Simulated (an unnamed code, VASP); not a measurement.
## InO2 in VASP and in the unnamed code

POSCAR

```
InO2
1.0
    2.8209070194      0.0000000000      0.0000000000
   -1.4104535097      2.4429771405      0.0000000000
    0.0000000000      0.0000000000     10.9721715376
In O
2 4
Direct
    0.3333333333      0.6666666667      0.2500000000
    0.6666666667      0.3333333333      0.7500000000
    0.3333333333      0.6666666667      0.6275000000
    0.6666666667      0.3333333333      0.1275000000
    0.3333333333      0.6666666667      0.8725000000
    0.6666666667      0.3333333333      0.3725000000
```

Contents of INCAR.step1:

```
SYSTEM = InO2
  PREC = Accurate
  ENCUT = 660
  ISMEAR = 0
  SIGMA = 0.1
  LREAL = .False.
  LASPH = .True.
  NELM = 200
  ISPIN = 2
  MAGMOM = 0 0 0.55 0.55 0.55 0.55
  GGA = PE
  ALGO = Normal
  EDIFF = 1E-5
  LWAVE = .True.
  LCHARG = .False.
  GGA_COMPAT = .False.
  IBRION = 2
  ISIF = 3
  EDIFFG = -0.005
  NELMIN = 4
  NSW = 100
```

INCAR.step2

```
SYSTEM = InO2
  PREC = Accurate
  ENCUT = 660
  EDIFF = 1E-7
  ISMEAR = 0
  SIGMA = 0.1
  LREAL = .False.
  LASPH = .True.
  NELM = 200
  ALGO = Normal
  ISIF = 3
  LWAVE = .False.
  LCHARG = .False.
  ISPIN = 2
  MAGMOM = 0 0 0.55 0.55 0.55 0.55
  LORBIT = 11
  METAGGA = R2SCAN
  LMIXTAU = .True.
  IBRION = 2
  NSW = 90
  EDIFFG = -0.04
  ISTART = 1
  GGA_COMPAT = .False.
  NELMIN = 4
```

KPOINTS

```
Automatic mesh
0
Gamma
  6 6 2
  0 0 0
```

Input for the unnamed code:

```yaml
crystal:
  lattice:
    - [2.8209070194, 0.0, 0.0]
    - [-1.4104535097, 2.4429771405, 0.0]
    - [0.0, 0.0, 10.9721715376]
  atoms:
    - { symbol: In, position: [0.3333333333, 0.6666666667, 0.25] }
    - { symbol: In, position: [0.6666666667, 0.3333333333, 0.75] }
    - { symbol: O, position: [0.3333333333, 0.6666666667, 0.6275], spin: 0.55 }
    - { symbol: O, position: [0.6666666667, 0.3333333333, 0.1275], spin: 0.55 }
    - { symbol: O, position: [0.3333333333, 0.6666666667, 0.8725], spin: 0.55 }
    - { symbol: O, position: [0.6666666667, 0.3333333333, 0.3725], spin: 0.55 }
basis:
  ecutwfc: 500
kpoints:
  mp_grid: { grid: [6, 6, 2] }
hamiltonian:
  xc: r2scan
scf:
  occupations: { method: gaussian, width: 0.1 }
  lower_state_search: "off"
output:
  forces: true
  stress: true
  eigenvalues: true
  populations: true
magnetization:
  spin_polarized: true
relax:
  adjacent_minimum: "off"
  f_tol: 0.04
  max_steps: 70
  cell: { stress_tol: 0.4 }
```

Alike in both runs: task relaxation of cell and atoms; functional r2SCAN; k mesh 6 × 6 × 2; occupations gaussian, width 0.1 eV; collinear spin.

```csv
,VASP,unnamed code
version,VASP 6.6.1,unnamed code
potentials or method,"VASP PAW PBE potentials, release 64 (In_d, O)","scalar-relativistic, plane waves, PAW"
plane-wave cutoff (eV),660,500
valence electrons in the cell,50,50
```

```tsv
	VASP	unnamed code	unnamed code less VASP
gap on the k mesh at the Fermi level, each at its own relaxed structure (eV)	0.75	0.76	+0.008
net moment per atom (μB)	0.33	0.33	0.000
size of the moment on the site where the two differ most (μB)	0.07	0.02	-0.055
relaxed volume (Å³/atom)	13.95	13.95	-0.004
relaxed length of the cell vector where the two differ most in proportion (Å)	8.933	8.969	+0.0363
```

VASP's potentials were made for PBE, not for r2SCAN. Site moments also hang on the region over which each program counts them.

The k mesh is coarse, so the values compare programs but aren't converged.

Run times:

|  | VASP | unnamed code |
| --- | --- | --- |
| wall time | not given | 253 s |
| run on | 1 core | 1 thread |
| processor | Intel Xeon Platinum 8375C (Ice Lake) | AMD EPYC 7R43 (Zen 3) |
| launch command | `mpirun -np 1 vasp_std > vasp.out` | `dft run input.yaml --threads 1 --pin off --max-ram 2560MiB --backend cpu --events-out ev --progress --plain --runs-dir out` |

Each time is that of a single run on a shared host, so it is rough. The unnamed code's time covers its whole relaxation, of 11 steps. The unnamed code was a development build. These times show the scale of the cost.
